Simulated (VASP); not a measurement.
PbSO, a slab with vacuum:

```
Pb O S
1.0
     3.60086    0.00000    0.00000
    -1.80043    3.11844    0.00000
     0.00000    0.00000   29.36589
Pb O S
1 1 1
Direct
  0.00000 0.00000 0.31370
  0.33333 0.66667 0.34595
  0.66667 0.33333 0.25979
```

Program: VASP 6.6.1. Alike in all runs: task single point; no spin polarisation; cell as given; cutoff (eV) 520; smearing gaussian 0.01 eV.

Q: Order these runs on this cell by their band gap on the k mesh, lowest first.
A. level r2SCAN; potentials or basis VASP PAW PBE potentials, release 64 (Pb_d, O, S); k mesh 12 × 12 × 1
B. level LDA; potentials or basis VASP PAW LDA potentials, release 64 (Pb_d, O, S); k mesh 12 × 12 × 1
C. level PBE0; potentials or basis VASP PAW PBE potentials, release 64 (Pb_d, O, S); k mesh 6 × 6 × 1; grid for exact exchange (PRECFOCK) Normal; share of exact exchange 0.25

A: B (0.15 eV), A (0.42 eV), C (1.60 eV).

Caveats: spin-orbit coupling is left out, which moves the levels of the heavy elements.

A k mesh can miss the band edges.

Timing: 3 timed runs behind this (inputs of 3 atoms) took 4.7 to 69 min of wall time each, on one MPI rank of AMD EPYC 7R43 (Zen 3) or Intel Xeon 8259CL. The hosts were shared with other jobs.
